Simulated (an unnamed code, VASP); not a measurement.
# BaO in VASP and in the unnamed code

```
CELL_PARAMETERS angstrom
0.00000 2.69386 2.69386
2.69386 0.00000 2.69386
2.69386 2.69386 0.00000
ATOMIC_POSITIONS crystal
Ba 0.00000 0.00000 0.00000
O 0.50000 0.50000 0.50000
```

Change from the starting cell: volume scaled by 0.94, PAW files.

Alike in both runs: task electric field gradients; functional LDA; k mesh 8 × 8 × 8; occupations fermi-dirac, width 0.02 eV; no spin polarisation.

```csv
,VASP,unnamed code
version,VASP 6.6.1,unnamed code
potentials or method,"VASP PAW LDA potentials, release 64 (Ba_sv, O_h)","PAW with the unnamed code's default frozen-core files, scalar-relativistic"
plane-wave cutoff (eV),1000,420
valence electrons in the cell,16,16
```

VASP gave:

* gap on the k mesh at the Fermi level (eV): 1.48

Problem. Which values does the unnamed code return?

Solution. gap on the k mesh at the Fermi level (eV): 1.57.

LDA's correlation is that of Perdew and Zunger in VASP and of Perdew and Wang (1992) in the unnamed code.

Neither program's run includes spin-orbit coupling.

How long it took:

- unnamed code: 2.9 s of wall time on 1 thread of an Intel Xeon Platinum 8488C (Sapphire Rapids), started by `dft run input.yaml --threads 1 --pin off --max-ram 3072MiB --backend cpu --events-out ev --progress --plain --runs-dir out`.

Each run was timed once on a host shared with other jobs, which can slow it. A time includes anything else that the run computed. The unnamed code was a development build.
